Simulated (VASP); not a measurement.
# Zn in VASP: single point with PBE

Aim: the single point of Zn with PBE.

Everything below comes from runs of VASP 6.6.1. Logs are shortened: lines on timing, memory, paths and dates and some standing lists are left out, and cuts for length are marked.

## Step 1: The cell of the first run

The cell holds a slab with vacuum, 12 atoms: a = 2.633 Å, b = 5.108 Å, c = 27.163 Å, α = 90.00°, β = 90.00°, γ = 90.00°.

## Step 2: Single point, PBE

INCAR

```
SYSTEM = Zn
ALGO = Normal
DIPOL = 0.5 0.5 0.500
EDIFF = 1E-6
ENCUT = 520
GGA = PE
IDIPOL = 3
ISIF = 2
ISMEAR = 0
LASPH = .True.
LCHARG = .False.
LDIPOL = .True.
LREAL = .False.
LUSENCCL = .False.
LWAVE = .False.
NBANDS = 84
NELM = 100
PREC = Accurate
SIGMA = 0.1
```

KPOINTS

```
k-points
0
Gamma
  13 7 1
  0 0 0
```

POSCAR

```
Zn
1.0
    2.6333229228      0.0000000000      0.0000000000
    0.0000000000      5.1082449754      0.0000000000
    0.0000000000      0.0000000000     27.1627975866
Zn
12
Direct
    0.0000000000      0.7500000000      0.2829734722
    0.5000000000      0.2500000000      0.2831597312
    0.5000000000      0.7500000000      0.3719038905
    0.0000000000      0.2500000000      0.3717791033
    0.0000000000      0.7500000000      0.4574760134
    0.5000000000      0.2500000000      0.4572640822
    0.5000000000      0.7500000000      0.5427359180
    0.0000000000      0.2500000000      0.5425239868
    0.0000000000      0.7500000000      0.6282208966
    0.5000000000      0.2500000000      0.6280961095
    0.5000000000      0.7500000000      0.7168402685
    0.0000000000      0.2500000000      0.7170265278
```

Potentials or basis: VASP PAW PBE potentials, release 64 (Zn).

On the command line:

```sh
$ cat potpaw_PBE.64/Zn/POTCAR > POTCAR
$ mpirun -np 1 vasp_std > vasp.out
```

OUTCAR:

```text
SYSTEM = Zn
   EDIFF = 1E-6
   ENCUT = 520
   GGA = PE
   ISIF = 2
   ISMEAR = 0
   LASPH = .True.
   LREAL = .False.
   NELM = 100
   PREC = Accurate

 ion  position               nearest neighbor table
   1  0.000  0.750  0.283-   3 2.75   3 2.75   2 2.87   2 2.87   2 2.87   2 2.87
   2  0.500  0.250  0.283-   4 2.74   4 2.74   1 2.87   1 2.87   1 2.87   1 2.87
   3  0.500  0.750  0.372-   5 2.67   5 2.67   1 2.75   1 2.75   4 2.87   4 2.87   4 2.87   4 2.87

   4  0.000  0.250  0.372-   6 2.67   6 2.67   2 2.74   2 2.74   3 2.87   3 2.87   3 2.87   3 2.87

   5  0.000  0.750  0.457-   7 2.66   7 2.66   3 2.67   3 2.67   6 2.87   6 2.87   6 2.87   6 2.87
[... 7 lines left out ...]
   9  0.000  0.750  0.628-   7 2.67   7 2.67  11 2.74  11 2.74  10 2.87  10 2.87  10 2.87  10 2.87

  10  0.500  0.250  0.628-   8 2.67   8 2.67  12 2.75  12 2.75   9 2.87   9 2.87   9 2.87   9 2.87

  11  0.500  0.750  0.717-   9 2.74   9 2.74  12 2.87  12 2.87  12 2.87  12 2.87
  12  0.000  0.250  0.717-  10 2.75  10 2.75  11 2.87  11 2.87  11 2.87  11 2.87

  LATTYP: Found a simple orthorhombic cell.
 ALAT       =     2.6333229228
 B/A-ratio  =     1.9398475330
 C/A-ratio  =    10.3150272044

  Lattice vectors:

 A1 = (   2.6333229228,   0.0000000000,   0.0000000000)
 A2 = (   0.0000000000,   5.1082449754,   0.0000000000)
 A3 = (   0.0000000000,   0.0000000000,  27.1627975866)

Analysis of symmetry for initial positions (statically):
=====================================================================
 Subroutine PRICEL returns:
 Original cell was already a primitive cell.

 Routine SETGRP: Setting up the symmetry group for a
 simple orthorhombic supercell.

 Subroutine GETGRP returns: Found  8 space group operations
 (whereof  4 operations were pure point group operations)
 out of a pool of  8 trial point group operations.

The static configuration has the point symmetry C_2h.
 The point group associated with its full space group is D_2h.

Analysis of symmetry for dynamics (positions and initial velocities):
=====================================================================
 Subroutine PRICEL returns:
 Original cell was already a primitive cell.

 Routine SETGRP: Setting up the symmetry group for a
 simple orthorhombic supercell.

 Subroutine GETGRP returns: Found  8 space group operations
 (whereof  4 operations were pure point group operations)
 out of a pool of  8 trial point group operations.

The dynamic configuration has the point symmetry C_2h.
 The point group associated with its full space group is D_2h.

 Subroutine INISYM returns: Found  8 space group operations
 (whereof  4 operations are pure point group operations),
 and found     1 'primitive' translations

----------------------------------------------------------------------------------------

                                     Primitive cell

  volume of cell :     365.3847

  direct lattice vectors                    reciprocal lattice vectors
     2.633322923  0.000000000  0.000000000     0.379748337  0.000000000  0.000000000
     0.000000000  5.108244975  0.000000000     0.000000000  0.195761950  0.000000000
     0.000000000  0.000000000 27.162797587     0.000000000  0.000000000  0.036815059

  length of vectors
     2.633322923  5.108244975 27.162797587     0.379748337  0.195761950  0.036815059

  position of ions in fractional coordinates (direct lattice)
     0.000000000  0.750000000  0.282973472
     0.500000000  0.250000000  0.283159731
     0.500000000  0.750000000  0.371903891
     0.000000000  0.250000000  0.371779103
     0.000000000  0.750000000  0.457476013
     0.500000000  0.250000000  0.457264082
     0.500000000  0.750000000  0.542735918
     0.000000000  0.250000000  0.542523987
     0.000000000  0.750000000  0.628220897
     0.500000000  0.250000000  0.628096109
     0.500000000  0.750000000  0.716840269
     0.000000000  0.250000000  0.717026528

  ion indices of the primitive-cell ions
   primitive index   ion index
                 1           1
                 2           2
                 3           3
                 4           4
                 5           5
                 6           6
                 7           7
                 8           8
                 9           9
                10          10
                11          11
                12          12

----------------------------------------------------------------------------------------

 KPOINTS: k-points

Automatic generation of k-mesh.
 Grid dimensions read from file:
 generate k-points for:   13    7    1

 Generating k-lattice:

  Cartesian coordinates                     Fractional coordinates (reciprocal lattice)
     0.029211411  0.000000000  0.000000000     0.076923077  0.000000000  0.000000000
     0.000000000  0.027965993  0.000000000     0.000000000  0.142857143  0.000000000
     0.000000000  0.000000000  0.036815059     0.000000000  0.000000000  1.000000000

  Length of vectors
     0.029211411  0.027965993  0.036815059

  Shift w.r.t. Gamma in fractional coordinates (k-lattice)
     0.000000000  0.000000000  0.000000000

 Subroutine IBZKPT returns following result:
 ===========================================

 Found     28 irreducible k-points:

 Following reciprocal coordinates:
            Coordinates               Weight
  0.000000  0.000000  0.000000      1.000000
  0.076923  0.000000  0.000000      2.000000
  0.153846  0.000000  0.000000      2.000000
  0.230769  0.000000  0.000000      2.000000
  0.307692  0.000000  0.000000      2.000000
  0.384615  0.000000  0.000000      2.000000
[... 16 lines left out ...]
  0.076923  0.428571  0.000000      4.000000
  0.153846  0.428571  0.000000      4.000000
 [... further k-points ...]
   k-points           NKPTS =     28   k-points in BZ     NKDIM =     28   number of bands    NBANDS=     84
   number of dos      NEDOS =    301   number of ions     NIONS =     12
   total plane-waves  NPLWV = 168000
   dimension x,y,z NGX =    20 NGY =   40 NGZ =  210
   dimension x,y,z NGXF=    40 NGYF=   80 NGZF=  420
   ions per type =              12
   NGX,Y,Z   is equivalent  to a cutoff of  12.63, 13.02, 12.85 a.u.
   NGXF,Y,Z  is equivalent  to a cutoff of  25.25, 26.04, 25.71 a.u.
 SYSTEM =  Zn
   PREC   = accura    normal or accurate (medium, high low for compatibility)
   ISTART =      0    job   : 0-new  1-cont  2-samecut
   ICHARG =      2    charge: 1-file 2-atom 10-const
   ISPIN  =      1    spin polarized calculation?
   LNONCOLLINEAR =      F non collinear calculations
   LSORBIT =      F    spin-orbit coupling
   LASPH  =      T    aspherical Exc in radial PAW
   ENCUT  =  520.0 eV  38.22 Ry    6.18 a.u.   4.90  9.50 50.50*2*pi/ulx,y,z
   NELM   =    100;   NELMIN=  2; NELMDL= -5     # of ELM steps
   EDIFF  = 0.1E-05   stopping-criterion for ELM
   LREAL  =      F    real-space projection
   EDIFFG = 0.1E-04   stopping-criterion for IOM
   NSW    =      0    number of steps for IOM
   IBRION =     -1    ionic relax: 0-MD 1-quasi-New 2-CG
   NFREE  =      0    steps in history (QN), initial steepest desc. (CG)
   ISIF   =      2    stress and relaxation
   ISYM   =      2    0-nonsym 1-usesym 2-fastsym
   POTIM  = 0.5000    time-step for ionic-motion
   TEBEG  =    0.0;   TEEND  =   0.0 temperature during run
   PSTRESS=    0.0 pullay stress
   NELECT =     144.0000    total number of electrons
   NUPDOWN=      -1.0000    fix difference up-down
   EMIN   =  10.00;   EMAX   =-10.00  energy-range for DOS
   EFERMI =   0.00;   METHOD = LEGACY
   ISMEAR =     0;   SIGMA  =   0.10  broadening in eV -4-tet -1-fermi 0-gaus
   EFERMI_NEDOS =   21; number of points for ismear=-14 and -15
   IALGO  =     38    algorithm
   IMIX   =      4    mixing-type and parameters
     AMIX     =   0.40;   BMIX     =  1.00
     AMIX_MAG =   1.60;   BMIX_MAG =  1.00
  volume/ion in A,a.u.               =      30.45       205.48
  Fermi-wavevector in a.u.,A,eV,Ry     =   1.200270  2.268181 19.601201  1.440648
  Thomas-Fermi vector in A             =   2.336110
   LORBIT       =      0    0 simple, 1 ext, 2 COOP (PROOUT), +10 PAW based schemes
   GGA     = PE    functional components
   LHFCALC =     F    Hartree Fock is set to
   AEXX    =    0.0000 exact exchange contribution
   IVDW    =     0    specifies the selected vdW correction
   LEPSILON=     F    determine dielectric tensor
   LRPA    =     F    only Hartree local field effects (RPA)
 non-spin polarized calculation
 Gauss-broadening in eV      SIGMA  =   0.10
  energy-cutoff  :      520.00
  volume of cell :      365.38
 maximum number of plane-waves:      9898
 NGX is ok and might be reduce to    20

 number of electron     143.9999846 magnetization

 dipolmoment           0.000000      0.000000     -0.000000 electrons x Angstroem

 Free energy of the ion-electron system (eV)
  ---------------------------------------------------
  ext. energy  EPLUGINS =         0.00000000
  ---------------------------------------------------
  free energy    TOTEN  =       -12.26124896 eV

  energy without entropy =      -12.24101630  energy(sigma->0) =      -12.25113263

 E-fermi :  -0.6159     XC(G=0):  -6.5134

 val. band max:       -0.6320984005   @ k =   0.3846   0.2857   0.0000
 cond. band min:      -0.6067505752   @ k =   0.2308   0.1429   0.0000
 fundamental gap:      0.0253478253
 Fermi energy:        -0.6159449426

 k-point     1 :       0.0000    0.0000    0.0000
  band No.  band energies     occupation
      1     -10.4620      2.00000
      2      -9.8452      2.00000
      3      -9.1592      2.00000
      4      -8.9343      2.00000
      5      -8.8872      2.00000
      6      -8.8206      2.00000
[... 2077 lines left out ...]
     83       4.9740      0.00000
     84       5.0339      0.00000

 [... further k-points ...]

------------------------ aborting loop because EDIFF is reached ----------------------------------------

 vacuum level on the upper side and lower side of the slab       (xc-potential included)        -0.238        -0.238

  FORCE on cell =-STRESS in cart. coord.  units (eV):
  Direction    XX          YY          ZZ          XY          YZ          ZX
  --------------------------------------------------------------------------------------
  -------------------------------------------------------------------------------------
  Total       -3.0895082     -5.1156625      0.3239637      0.0000000      0.0000000      0.0000000
  in kB      -13.5472018    -22.4316970      1.4205501      0.0000000      0.0000000      0.0000000
  external PRESSURE =     -11.5194496 kB  Pullay stress =       0.0000000 kB

 VOLUME and BASIS-vectors are now :
 -----------------------------------------------------------------------------
  energy-cutoff  :      520.00
  volume of cell :      365.38
      direct lattice vectors                 reciprocal lattice vectors
     2.633322923  0.000000000  0.000000000     0.379748337  0.000000000  0.000000000
     0.000000000  5.108244975  0.000000000     0.000000000  0.195761950  0.000000000
     0.000000000  0.000000000 27.162797587     0.000000000  0.000000000  0.036815059

 POSITION                                       TOTAL-FORCE (eV/Angst)
 -----------------------------------------------------------------------------------
      0.00000      3.83118      7.68635        -0.000000     -0.000000     -0.007347
      1.31666      1.27706      7.69141        -0.000000     -0.000000     -0.020471
      1.31666      3.83118     10.10195        -0.000000     -0.000000     -0.003896
      0.00000      1.27706     10.09856        -0.000000     -0.000000      0.002317
      0.00000      3.83118     12.42633         0.000000     -0.000000     -0.003472
      1.31666      1.27706     12.42057        -0.000000     -0.000000      0.000705
      1.31666      3.83118     14.74223        -0.000000     -0.000000     -0.000705
      0.00000      1.27706     14.73647        -0.000000      0.000000      0.003472
      0.00000      3.83118     17.06424        -0.000000     -0.000000     -0.002317
      1.31666      1.27706     17.06085        -0.000000     -0.000000      0.003896
      1.31666      3.83118     19.47139        -0.000000     -0.000000      0.020471
      0.00000      1.27706     19.47645         0.000000      0.000000      0.007347
 -----------------------------------------------------------------------------------
    total drift:                               -0.000000      0.000000     -0.000000

  FREE ENERGIE OF THE ION-ELECTRON SYSTEM (eV)
  ---------------------------------------------------
  free  energy   TOTEN  =       -12.2612489625 eV

  energy  without entropy=      -12.2410163031  energy(sigma->0) =      -12.25113263

 vacuum level on the upper side and lower side of the slab         3.444         3.444
```

It took 2 min on 1 × NVIDIA H100 80GB with 1 thread of Intel Xeon 8481C, shared host; peak memory 1.6 GiB.

What came out:

| Property | Result |
| --- | --- |
| Free energy | -12.2612 eV |
| Largest force | 0.020 eV/Å |
| Band gap on the k mesh | zero (bands 72 and 73 overlap by 2.70 eV) |

Forces in eV/Å, atoms in the order of the input:
```
Zn   0.000  0.000 -0.007
Zn   0.000  0.000 -0.020
Zn   0.000  0.000 -0.004
Zn   0.000  0.000  0.002
Zn   0.000  0.000 -0.003
Zn   0.000  0.000  0.001
Zn   0.000  0.000 -0.001
Zn   0.000  0.000  0.003
Zn   0.000  0.000 -0.002
Zn   0.000  0.000  0.004
Zn   0.000  0.000  0.020
Zn   0.000  0.000  0.007
```

The gap in the log of VASP goes by the Fermi energy; the results here count the filled bands.